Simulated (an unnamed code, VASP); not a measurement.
**One calculation of Si, two programs**

```
Si
1.0
     3.37767    0.00000    0.00000
     0.00000    5.80151    0.00000
     0.00000    0.00000    6.11552
Si
8
Cartesian
  0.4863 3.2660 0.9729
  0.4863 5.4363 4.0306
  2.1751 0.3652 5.1427
  1.2026 5.4363 0.9729
  2.8914 0.3652 2.0849
  2.8914 2.5355 5.1427
  2.1751 2.5355 2.0849
  1.2026 3.2660 4.0306
```

Alike in both runs: task relaxation of cell and atoms; functional PBE; k mesh 6 × 4 × 4; occupations gaussian, width 0.1 eV; no spin polarisation.

```csv
,VASP,unnamed code
version,VASP 6.6.1,unnamed code
potentials or method,"VASP PAW PBE potentials, release 64 (Si), cutoff 600 eV","scalar-relativistic, plane waves, PAW"
valence electrons in the cell,32,32
```

The unnamed code gave:

* gap on the k mesh at the Fermi level, each at its own relaxed structure (eV): none
* relaxed volume (Å³/atom): 18.58
* relaxed length of the cell vector where the two differ most in proportion (Å): 3.688

Question: What did VASP give for the same quantities?

Answer: gap on the k mesh at the Fermi level, each at its own relaxed structure (eV): none; relaxed volume (Å³/atom): 18.59; relaxed length of the cell vector where the two differ most in proportion (Å): 3.693.

A gap of «none» marks a metal or a gap that the smearing closes.

Noted on VASP's run: the volume moved by over 15 %.

Cost of the runs:

- unnamed code: 120 s of wall time on 1 thread of an Intel Xeon at 2.5 GHz (Skylake/Cascade Lake), started by `dft run input.yaml --threads 1 --pin off --max-ram 2560MiB --backend cpu --events-out ev --progress --plain --runs-dir out`.

Each time is that of a single run on a host shared with other jobs, which can slow it. The unnamed code's time covers its whole relaxation, of 6 steps. The unnamed code was a development build. These times show the scale of the cost.
